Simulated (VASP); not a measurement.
Set up this calculation in VASP 6.6.1, as the native input.

- Task: single point
- Functional: LDA
- Potentials or basis: VASP PAW LDA potentials, release 64 (Ag)
- Cutoff: 500 eV
- k mesh: 16 × 16 × 16
- Occupations: fermi-dirac, width 0.1 eV
- Spin: no spin polarisation
- Dipole correction: no
- Further INCAR settings: ALGO = Normal; EDIFF = 1e-06; NBANDS = 12

The structure of Ag lies in POSCAR:

```
Ag
1.0
    2.6468679787      0.0000000000      0.0000000000
    0.0000000000      2.6468679787      0.0000000000
    0.0000000000      0.0000000000      2.6468679787
Ag
1
Direct
    0.0000000000      0.0000000000      0.0000000000
```

This isn't the form of Ag at room conditions, which is fcc.

The input as run:

INCAR

```
PREC = Accurate ; ENCUT = 500
EDIFF = 1E-6 ; ISMEAR = -1
SIGMA = 0.1 ; LREAL = False
LASPH = True ; NELM = 120
ALGO = Normal ; ISIF = 2
LWAVE = False ; LCHARG = False
GGA = CA ; NBANDS = 12
GGA_COMPAT = False
```

KPOINTS

```
regular mesh
0
Gamma
  16 16 16
```

Potentials or basis: VASP PAW LDA potentials, release 64 (Ag).

The run is started by

```bash
$ cat potpaw_LDA.64/Ag/POTCAR > POTCAR
$ mpirun -np 1 vasp_std > vasp.out
```

It gave:

```yaml
Pressure: 0.1 GPa
Band_gap_on_the_k_mesh: zero (an odd number of electrons rules out a gap without spin polarisation)
```

Wall time 29 s on 1 thread of Intel Xeon 8481C, on a shared host, peak memory 0.14 GiB.
